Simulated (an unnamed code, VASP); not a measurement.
One calculation of MoSeS, two programs

INCAR

```
PREC = Accurate
ENCUT = 400
EDIFF = 1E-6
ISMEAR = 0
SIGMA = 0.04
LREAL = False
LASPH = True
NELM = 120
ALGO = Normal
ISIF = 2
LWAVE = False
LCHARG = False
LDIPOL = True
IDIPOL = 3
DIPOL = 0.5 0.5 0.629
GGA = PS
NBANDS = 20
GGA_COMPAT = False
NELMDL = -8
```

KPOINTS

```
Automatic mesh
0
Gamma
  12 12 1
```

POSCAR

```
MoSeS
1.0
    3.2365698103      0.0000000000      0.0000000000
   -1.6182849051      2.8029516769      0.0000000000
    0.0000000000      0.0000000000     25.1600000000
S Mo Se
1 1 1
Direct
    0.3333333333      0.6666666667      0.5666139857
    0.6666666667      0.3333333333      0.6268293475
    0.3333333333      0.6666666667      0.6937901180
```

Input for the unnamed code:

```yaml
crystal:
  lattice:
    - [3.2365698103, 0.0, 0.0]
    - [-1.6182849051, 2.8029516769, 0.0]
    - [0.0, 0.0, 25.16]
  atoms:
    - { symbol: S, position: [0.3333333333, 0.6666666667, 0.5666139857] }
    - { symbol: Mo, position: [0.6666666667, 0.3333333333, 0.6268293475] }
    - { symbol: Se, position: [0.3333333333, 0.6666666667, 0.693790118] }
basis:
  ecutwfc: 420
kpoints:
  mp_grid: { grid: [12, 12, 1] }
hamiltonian:
  xc: pbesol
  pseudopotentials: { kind: paw, paw: { folder: soft_1 } }
scf:
  occupations: { method: gaussian, width: 0.04 }
  n_extra_bands: 7
  max_iter: 160
output:
  forces: true
  eigenvalues: true
  write_density: true
  write_potential: true
  elf: true
  volumetric_format: npy
efield:
  axis: 3
  dipole_correction: true
```

Alike in both runs: task single point; functional PBEsol; k mesh 12 × 12 × 1; occupations gaussian, width 0.04 eV; no spin polarisation.

|  | VASP | unnamed code |
| --- | --- | --- |
| version | VASP 6.6.1 | unnamed code |
| potentials or method | VASP PAW PBE potentials, release 64 (S, Mo_sv, Se), cutoff 400 eV | scalar-relativistic, plane waves, PAW |
| valence electrons in the cell | 26 | 36 |

|  | VASP | unnamed code | unnamed code less VASP |
| --- | --- | --- | --- |
| gap on the k mesh at the Fermi level (eV) | 1.55 | 1.54 | -0.007 |
| least direct gap on the mesh (eV) | 1.59 | 1.59 | -0.002 |
| rms of the force components (eV/Å) | 0.031 | 0.015 | -0.0159 |

VASP's potentials were made for PBE, not for PBEsol, and the unnamed code warns of the same on its side. Atom by atom the forces differ by 0.021 eV/Å (rms over components). With one functional, cell and mesh, what is left measures potentials, basis and numerics. VASP's potentials hold 26 valence electrons a cell and the unnamed code's 36, so a difference there can come from the potentials and not from the codes. The unnamed code's warnings: xc potential rough in thin density.

Run times:

- unnamed code: 7.7 s of wall time on 2 threads of an Arm Neoverse V2, started by `dft run input.yaml --threads 2 --pin off --max-ram 5120MiB --backend cpu --events-out ev --progress --plain --runs-dir out`.

Each run was timed once on a host shared with other jobs, which can slow it. A run may also have computed things that aren't shown. The unnamed code was a development build. These times show the scale of the cost.
